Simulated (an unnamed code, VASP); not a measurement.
# NbC in VASP and in the unnamed code

```
Nb C
1.0
     0.00000    2.26396    2.26396
     2.26396    0.00000    2.26396
     2.26396    2.26396    0.00000
Nb C
1 1
Cartesian
  0.0000 0.0000 0.0000
  2.2640 2.2640 2.2640
```

Change from the starting cell: volume scaled by 1.04.

Alike in both runs: task single point; functional PBEsol; k mesh 10 × 10 × 10; occupations fermi-dirac, width 0.05 eV; no spin polarisation.

```csv
,VASP,unnamed code
version,VASP 6.6.1,unnamed code
potentials or method,"VASP PAW PBE potentials, release 64 (Nb_sv, C), cutoff 600 eV","all-electron LAPW, scalar-relativistic"
```

The unnamed code gave:

| Property | Result |
| --- | --- |
| gap on the k mesh at the Fermi level (eV) | none |
| pressure (GPa) | -15.1 |

Task: What did VASP give for the same quantities?

Result: gap on the k mesh at the Fermi level (eV): none; pressure (GPa): -15.6.

VASP's potentials were made for PBE, not for PBEsol. A gap of «none» marks a metal or a gap that the smearing closes. The unnamed code ran all-electron here, and VASP with PAW potentials.

Time and hardware:

|  | VASP | unnamed code |
| --- | --- | --- |
| wall time | not given | 9.9 s |
| run on | 1 core | 1 thread |
| processor | Intel Xeon 8259CL | Arm Neoverse V2 |
| launch command | `mpirun -np 1 vasp_std > vasp.out` | `dft run input.yaml --threads 1 --pin off --max-ram 3072MiB --backend cpu --events-out ev --progress --plain --runs-dir out` |

Each run was timed once on a shared host, so it is rough. A run may also have computed things that aren't shown. The unnamed code was a development build.
